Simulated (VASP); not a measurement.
Set up this calculation in VASP 6.6.1, as the native input.

```yaml
Task: relaxation of cell and atoms
Functional: PBEsol
Potentials_or_basis: VASP PAW PBE potentials, release 64 (Fe_sv)
Cutoff: 690 eV
k_mesh: 6 × 6 × 6
Occupations: gaussian, width 0.1 eV
Spin: no spin polarisation
Dipole_correction: no
Further_INCAR_settings: ALGO = Normal; EDIFF = 1e-07; IBRION = 2; EDIFFG = -0.04; NSW = 90; ISIF = 3
```

The structure of Fe lies in POSCAR:

```
Fe
1.0
    0.0000000000      2.3755431895      2.3755431895
    2.3755431895      0.0000000000      2.3755431895
    2.3755431895      2.3755431895      0.0000000000
Fe
2
Direct
    0.5000000000      0.5000000000      0.5000000000
    0.7500000000      0.7500000000      0.7500000000
```

This isn't the form of Fe at room conditions, which is bcc.

These files were run (other wordings do the same):

INCAR

```
SYSTEM = Fe
  PREC = Accurate
  ENCUT = 690
  EDIFF = 1E-7
  ISMEAR = 0
  SIGMA = 0.1
  LREAL = .FALSE.
  LASPH = .TRUE.
  NELM = 120
  ALGO = Normal
  ISIF = 3
  LWAVE = .FALSE.
  LCHARG = .FALSE.
  GGA = PS
  IBRION = 2
  NSW = 90
  EDIFFG = -0.04
  GGA_COMPAT = .FALSE.
  NELMIN = 4
```

KPOINTS

```
regular mesh
0
G
  6 6 6
  0 0 0
```

Potentials or basis: VASP PAW PBE potentials, release 64 (Fe_sv).

Run with:

```console
$ cat potpaw_PBE.64/Fe_sv/POTCAR > POTCAR
$ mpirun -np 1 vasp_std > vasp.out
```

It gave:

| Item | Value |
| --- | --- |
| Relaxed volume | 13.77 Å³/atom |
| Relaxed cell | a = 3.389 Å, b = 3.389 Å, c = 3.389 Å, α = 60.00°, β = 60.00°, γ = 60.00° |
| Space group after relaxing (to 0.1 Å) | Fd-3m (No. 227) |
| Energy gained by relaxing | 5.6 meV/atom |
| Ionic steps | 3 |
| Pressure after relaxing | 0.0 GPa |
| Band gap on the k mesh | zero (bands 16 and 17 overlap by 0.72 eV) |

Caveat: the k points lie up to 0.38 Å⁻¹ apart in the final cell, too coarse for converged energies and pressures of a metal; the PAW data sets were made with another functional, which shifts forces and pressure a little; the run has no spin polarisation.

Wall time 32 s on 1 thread of Intel(R) Xeon(R) Platinum 8375C CPU @ 2.90GHz (Ice Lake) (shared host), peak memory 0.17 GiB.
